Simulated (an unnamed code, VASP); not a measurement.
C in VASP and in the unnamed code

```
CELL_PARAMETERS angstrom
3.57155 0.00000 -3.57155
0.00000 3.57155 -3.57155
3.57155 3.57155 0.00000
ATOMIC_POSITIONS crystal
C 0.25000 0.25000 0.25000
C 0.25000 0.75000 0.75000
C 0.25000 0.75000 0.25000
C 0.75000 0.25000 0.75000
C 0.75000 0.25000 0.25000
C 0.75000 0.75000 0.75000
C 0.75000 0.75000 0.25000
C 0.12500 0.12500 0.12500
C 0.12500 0.12500 0.62500
C 0.12500 0.62500 0.12500
C 0.17188 0.48438 0.67188
C 0.62500 0.12500 0.12500
C 0.62500 0.12500 0.62500
C 0.62500 0.62500 0.12500
C 0.62500 0.62500 0.62500
```

Change from the starting cell: C vacancy; atom 11 moved 0.375 of the way to it and +0.000 Å across, host rigid.

Alike in both runs: task single point; functional PBE; k mesh 6 × 6 × 6; occupations gaussian, width 0.05 eV; no spin polarisation.

```csv
,VASP,unnamed code
version,VASP 6.6.1,unnamed code
potentials or method,"VASP PAW PBE potentials, release 64 (C)","scalar-relativistic, plane waves, PAW"
plane-wave cutoff (eV),520,420
valence electrons in the cell,60,60
```

VASP gave:

| Item | Value |
| --- | --- |
| gap on the k mesh at the Fermi level (eV) | none |
| pressure (GPa) | -10.6 |
| traceless stress, the component that is largest in VASP (GPa) | 13.81 |
| rms of the force components (eV/Å) | 1.342 |

Question: Estimate the unnamed code's values.

Answer: gap on the k mesh at the Fermi level (eV): none; pressure (GPa): -11.4; traceless stress, the component that is largest in VASP (GPa): 13.83; rms of the force components (eV/Å): 1.349.

Atom by atom the forces differ by 0.009 eV/Å (rms over components). A gap of «none» marks a metal or a gap that the smearing closes. The functional is the same, so the differences come from potentials, cutoffs and numerics.

How long it took:

|  | VASP | unnamed code |
| --- | --- | --- |
| wall time | not given | 2.6 s |
| run on | 1 core | 4 threads |
| processor | Intel Xeon 8259CL | Intel Xeon Platinum 8488C (Sapphire Rapids) |
| launch command | `mpirun -np 1 vasp_std > vasp.out` | `dft run input.yaml --threads 4 --pin off --max-ram 8192MiB --backend cpu --events-out ev --progress --plain --runs-dir out` |

Each run was timed once on a host shared with other jobs, which can slow it. A time includes anything else that the run computed. The unnamed code was a development build. These times show the scale of the cost.
